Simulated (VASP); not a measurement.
# SiN (Fm-3m) in VASP: further runs, part 2 of 2

VASP 6.6.1.

### 5 Single point, PBEsol

This run uses another cell than the first one, of 9.40 Å³/atom.

Contents of INCAR:

```
SYSTEM = SiN
  ALGO = Normal
  EDIFF = 1E-6
  ENCUT = 600
  GGA = PS
  GGA_COMPAT = .False.
  ISIF = 2
  ISMEAR = -1
  LASPH = .True.
  LCHARG = .False.
  LREAL = .False.
  LWAVE = .False.
  NBANDS = 12
  NELM = 120
  PREC = Accurate
  SIGMA = 0.15
```

Contents of KPOINTS:

```
k-points
0
Gamma
  20 20 20
  0 0 0
```

Contents of POSCAR:

```
SiN
1.0
    0.0000000000      2.1108270435      2.1108270435
    2.1108270435      0.0000000000      2.1108270435
    2.1108270435      2.1108270435      0.0000000000
Si N
1 1
Direct
    0.0000000000      0.0000000000      0.0000000000
    0.5000000000      0.5000000000      0.5000000000
```

Potentials or basis: VASP PAW PBE potentials, release 64 (Si, N).

Launch:

```bash
$ cat potpaw_PBE.64/Si/POTCAR potpaw_PBE.64/N/POTCAR > POTCAR
$ mpirun -np 1 vasp_std > vasp.out
```

OUTCAR:

```text
SYSTEM = SiN
   EDIFF = 1E-6
   ENCUT = 600
   GGA = PS
   ISIF = 2
   ISMEAR = -1
   LASPH = .True.
   LREAL = .False.
   NELM = 120
   PREC = Accurate

 ion  position               nearest neighbor table
   1  0.000  0.000  0.000-   2 2.11   2 2.11   2 2.11   2 2.11   2 2.11   2 2.11
   2  0.500  0.500  0.500-   1 2.11   1 2.11   1 2.11   1 2.11   1 2.11   1 2.11

  LATTYP: Found a face centered cubic cell.
 ALAT       =     4.2216540870

  Lattice vectors:

 A1 = (   0.0000000000,   2.1108270435,   2.1108270435)
 A2 = (   2.1108270435,   0.0000000000,   2.1108270435)
 A3 = (   2.1108270435,   2.1108270435,   0.0000000000)

Analysis of symmetry for initial positions (statically):
=====================================================================
 Subroutine PRICEL returns:
 Original cell was already a primitive cell.

 Routine SETGRP: Setting up the symmetry group for a
 face centered cubic supercell.

 Subroutine GETGRP returns: Found 48 space group operations
 (whereof 48 operations were pure point group operations)
 out of a pool of 48 trial point group operations.

The static configuration has the point symmetry O_h .

Analysis of symmetry for dynamics (positions and initial velocities):
=====================================================================
 Subroutine PRICEL returns:
 Original cell was already a primitive cell.

 Routine SETGRP: Setting up the symmetry group for a
 face centered cubic supercell.

 Subroutine GETGRP returns: Found 48 space group operations
 (whereof 48 operations were pure point group operations)
 out of a pool of 48 trial point group operations.

The dynamic configuration has the point symmetry O_h .

 Subroutine INISYM returns: Found 48 space group operations
 (whereof 48 operations are pure point group operations),
 and found     1 'primitive' translations

----------------------------------------------------------------------------------------

                                     Primitive cell

  volume of cell :      18.8100

  direct lattice vectors                    reciprocal lattice vectors
     0.000000000  2.110827044  2.110827044    -0.236873979  0.236873979  0.236873979
     2.110827044  0.000000000  2.110827044     0.236873979 -0.236873979  0.236873979
     2.110827044  2.110827044  0.000000000     0.236873979  0.236873979 -0.236873979

  length of vectors
     2.985160233  2.985160233  2.985160233     0.410277766  0.410277766  0.410277766

  position of ions in fractional coordinates (direct lattice)
     0.000000000  0.000000000  0.000000000
     0.500000000  0.500000000  0.500000000

  ion indices of the primitive-cell ions
   primitive index   ion index
                 1           1
                 2           2

----------------------------------------------------------------------------------------

 KPOINTS: k-points

Automatic generation of k-mesh.
 Grid dimensions read from file:
 generate k-points for:   20   20   20

 Generating k-lattice:

  Cartesian coordinates                     Fractional coordinates (reciprocal lattice)
    -0.011843699  0.011843699  0.011843699     0.050000000  0.000000000  0.000000000
     0.011843699 -0.011843699  0.011843699     0.000000000  0.050000000  0.000000000
     0.011843699  0.011843699 -0.011843699     0.000000000  0.000000000  0.050000000

  Length of vectors
     0.020513888  0.020513888  0.020513888

  Shift w.r.t. Gamma in fractional coordinates (k-lattice)
     0.000000000  0.000000000  0.000000000

 Subroutine IBZKPT returns following result:
 ===========================================

 Found    256 irreducible k-points:

 Following reciprocal coordinates:
            Coordinates               Weight
  0.000000  0.000000  0.000000      1.000000
  0.050000  0.000000  0.000000      8.000000
  0.100000  0.000000  0.000000      8.000000
  0.150000  0.000000  0.000000      8.000000
  0.200000  0.000000  0.000000      8.000000
  0.250000  0.000000  0.000000      8.000000
[... 16 lines left out ...]
 -0.400000  0.050000  0.000000     24.000000
 -0.350000  0.050000  0.000000     24.000000
 [... further k-points ...]
   k-points           NKPTS =    256   k-points in BZ     NKDIM =    256   number of bands    NBANDS=     12
   number of dos      NEDOS =    301   number of ions     NIONS =      2
   total plane-waves  NPLWV =  13824
   dimension x,y,z NGX =    24 NGY =   24 NGZ =   24
   dimension x,y,z NGXF=    48 NGYF=   48 NGZF=   48
   ions per type =               1   1
   NGX,Y,Z   is equivalent  to a cutoff of  13.37, 13.37, 13.37 a.u.
   NGXF,Y,Z  is equivalent  to a cutoff of  26.73, 26.73, 26.73 a.u.
 SYSTEM =  SiN
   PREC   = accura    normal or accurate (medium, high low for compatibility)
   ISTART =      0    job   : 0-new  1-cont  2-samecut
   ICHARG =      2    charge: 1-file 2-atom 10-const
   ISPIN  =      1    spin polarized calculation?
   LNONCOLLINEAR =      F non collinear calculations
   LSORBIT =      F    spin-orbit coupling
   LASPH  =      T    aspherical Exc in radial PAW
   ENCUT  =  600.0 eV  44.10 Ry    6.64 a.u.   5.96  5.96  5.96*2*pi/ulx,y,z
   NELM   =    120;   NELMIN=  2; NELMDL= -5     # of ELM steps
   EDIFF  = 0.1E-05   stopping-criterion for ELM
   LREAL  =      F    real-space projection
   EDIFFG = 0.1E-04   stopping-criterion for IOM
   NSW    =      0    number of steps for IOM
   IBRION =     -1    ionic relax: 0-MD 1-quasi-New 2-CG
   NFREE  =      0    steps in history (QN), initial steepest desc. (CG)
   ISIF   =      2    stress and relaxation
   ISYM   =      2    0-nonsym 1-usesym 2-fastsym
   POTIM  = 0.5000    time-step for ionic-motion
   TEBEG  =    0.0;   TEEND  =   0.0 temperature during run
   PSTRESS=    0.0 pullay stress
   NELECT =       9.0000    total number of electrons
   NUPDOWN=      -1.0000    fix difference up-down
   EMIN   =  10.00;   EMAX   =-10.00  energy-range for DOS
   EFERMI =   0.00;   METHOD = LEGACY
   ISMEAR =    -1;   SIGMA  =   0.15  broadening in eV -4-tet -1-fermi 0-gaus
   EFERMI_NEDOS =   21; number of points for ismear=-14 and -15
   IALGO  =     38    algorithm
   IMIX   =      4    mixing-type and parameters
     AMIX     =   0.40;   BMIX     =  1.00
     AMIX_MAG =   1.60;   BMIX_MAG =  1.00
  volume/ion in A,a.u.               =       9.40        63.47
  Fermi-wavevector in a.u.,A,eV,Ry     =   1.280441  2.419683 22.307160  1.639530
  Thomas-Fermi vector in A             =   2.412869
   LORBIT       =      0    0 simple, 1 ext, 2 COOP (PROOUT), +10 PAW based schemes
   GGA     = PS    functional components
   LHFCALC =     F    Hartree Fock is set to
   AEXX    =    0.0000 exact exchange contribution
   IVDW    =     0    specifies the selected vdW correction
   LEPSILON=     F    determine dielectric tensor
   LRPA    =     F    only Hartree local field effects (RPA)
 non-spin polarized calculation
  energy-cutoff  :      600.00
  volume of cell :       18.81
 maximum number of plane-waves:       639
   NGX = 11   NGY = 11   NGZ = 11

 number of electron       9.0000000 magnetization

 Free energy of the ion-electron system (eV)
  ---------------------------------------------------
  ext. energy  EPLUGINS =         0.00000000
  ---------------------------------------------------
  free energy    TOTEN  =       -13.88573609 eV

  energy without entropy =      -13.83341872  energy(sigma->0) =      -13.85957740

 E-fermi :  12.3259     XC(G=0): -12.2761

 val. band max:       12.3251819291   @ k =   0.4500   0.2000   0.0500
 cond. band min:      12.3336048511   @ k =   0.2500   0.2000   0.0000
 fundamental gap:      0.0084229220
 Fermi energy:        12.3258531923

 k-point     1 :       0.0000    0.0000    0.0000
  band No.  band energies     occupation
      1      -8.6641      2.00000
      2       8.0984      2.00000
      3       8.0984      2.00000
      4       8.0984      2.00000
      5      10.2301      2.00000
      6      19.5284      0.00000
      7      19.5284      0.00000
      8      19.5284      0.00000
      9      21.0556      0.00000
     10      21.0556      0.00000
     11      21.0556      0.00000
     12      24.2199      0.00000
[... 331 lines left out ...]
 k-point    24 :      -0.3500    0.0500    0.0000
  band No.  band energies     occupation
      1      -6.3052      2.00000
      2       0.9196      2.00000
      3       7.1611      2.00000
      4       7.6542      2.00000
      5      12.8551      0.05702
      6      15.5458      0.00000
      7      15.8094      0.00000
      8      17.3678      0.00000
      9      21.6395      0.00000
     10      24.2683      0.00000
     11      25.2990      0.00000
     12      32.2218      0.00000

 [... further k-points ...]
[... 5 lines left out ...]
  --------------------------------------------------------------------------------------
  -------------------------------------------------------------------------------------
  Total        0.0111583      0.0111583      0.0111583     -0.0000000      0.0000000      0.0000000
  in kB        0.9504321      0.9504321      0.9504321     -0.0000000      0.0000000      0.0000000
  external PRESSURE =       0.9504321 kB  Pullay stress =       0.0000000 kB

 VOLUME and BASIS-vectors are now :
 -----------------------------------------------------------------------------
  energy-cutoff  :      600.00
  volume of cell :       18.81
      direct lattice vectors                 reciprocal lattice vectors
     0.000000000  2.110827044  2.110827044    -0.236873979  0.236873979  0.236873979
     2.110827044  0.000000000  2.110827044     0.236873979 -0.236873979  0.236873979
     2.110827044  2.110827044  0.000000000     0.236873979  0.236873979 -0.236873979

 POSITION                                       TOTAL-FORCE (eV/Angst)
 -----------------------------------------------------------------------------------
      0.00000      0.00000      0.00000        -0.000000      0.000000      0.000000
      2.11083      2.11083      2.11083         0.000000     -0.000000      0.000000
 -----------------------------------------------------------------------------------
    total drift:                               -0.000000     -0.000000      0.000000

  FREE ENERGIE OF THE ION-ELECTRON SYSTEM (eV)
  ---------------------------------------------------
  free  energy   TOTEN  =       -13.8857360907 eV

  energy  without entropy=      -13.8334187156  energy(sigma->0) =      -13.85957740
```

OSZICAR:

```text
N       E                     dE             d eps       ncg     rms          rms(c)
DAV:   1     0.142194271784E+02    0.14219E+02   -0.47887E+03  6360   0.695E+02
DAV:   2    -0.138122768517E+02   -0.28032E+02   -0.26563E+02  7712   0.155E+02
DAV:   3    -0.147445551329E+02   -0.93228E+00   -0.92720E+00  7744   0.237E+01
DAV:   4    -0.147469931020E+02   -0.24380E-02   -0.24377E-02  6956   0.138E+00
DAV:   5    -0.147470000733E+02   -0.69713E-05   -0.69702E-05  7740   0.747E-02    0.658E+00
DAV:   6    -0.138967589681E+02    0.85024E+00   -0.49291E+00  7264   0.113E+01    0.301E+00
DAV:   7    -0.138931102653E+02    0.36487E-02   -0.12927E-01  7088   0.272E+00    0.183E+00
DAV:   8    -0.138865860949E+02    0.65242E-02   -0.19757E-02  7016   0.111E+00    0.271E-01
DAV:   9    -0.138857152521E+02    0.87084E-03   -0.43178E-03  7512   0.367E-01    0.857E-02
DAV:  10    -0.138857365182E+02   -0.21266E-04   -0.14636E-04  7148   0.936E-02    0.138E-02
DAV:  11    -0.138857360907E+02    0.42748E-06   -0.47551E-07  5564   0.594E-03
   1 F= -.13885736E+02 E0= -.13859577E+02  d E =-.523174E-01
```

It took 30 s on 1 thread of Intel Xeon 8481C, shared host; peak memory 0.18 GiB.

Results:

* Free energy: -13.8857 eV
* Pressure: 0.1 GPa
* Band gap on the k mesh: zero (an odd number of electrons rules out a gap without spin polarisation)

Caveat: the PAW data sets were made with another functional, which shifts forces and pressure a little; an odd number of electrons without spin polarisation forces a metal; a magnetic or distorted state may lie lower.

### 6 Summary

| task | cell | k mesh | smearing | gap on the mesh (eV) | pressure (GPa) |
| --- | --- | --- | --- | --- | --- |
| relaxation of cell and atoms | relaxed from a = 2.558 Å, angles 60.0°, 2 atoms | 10 × 10 × 10 | gaussian 0.1 eV | none | 0.8 |
| relaxation of cell and atoms | relaxed from a = 2.984 Å, angles 60.0°, 2 atoms | 20 × 20 × 20 | fermi-dirac 0.15 eV | none | 0.0 |
| single point | a = 2.985 Å, angles 60.0°, 2 atoms | 10 × 10 × 10 | gaussian 0.1 eV | none | 0.1 |
| single point | a = 2.985 Å, angles 60.0°, 2 atoms | 20 × 20 × 20 | fermi-dirac 0.15 eV | none | 0.1 |

Alike in all rows: level PBEsol; potentials or basis VASP PAW PBE potentials, release 64 (Si, N); no spin polarisation; cutoff (eV) 600.

Caveats: the PAW data sets were made with another functional, which shifts forces and pressure a little; an odd number of electrons without spin polarisation forces a metal; a magnetic or distorted state may lie lower; the volume moved by over 15 % at a fixed basis, so the end points are rough (at least some runs).

Total energies depend on the potentials used, so only differences within one code and one set of settings carry meaning.

The gap in the log of VASP goes by the Fermi energy; the results here count the filled bands.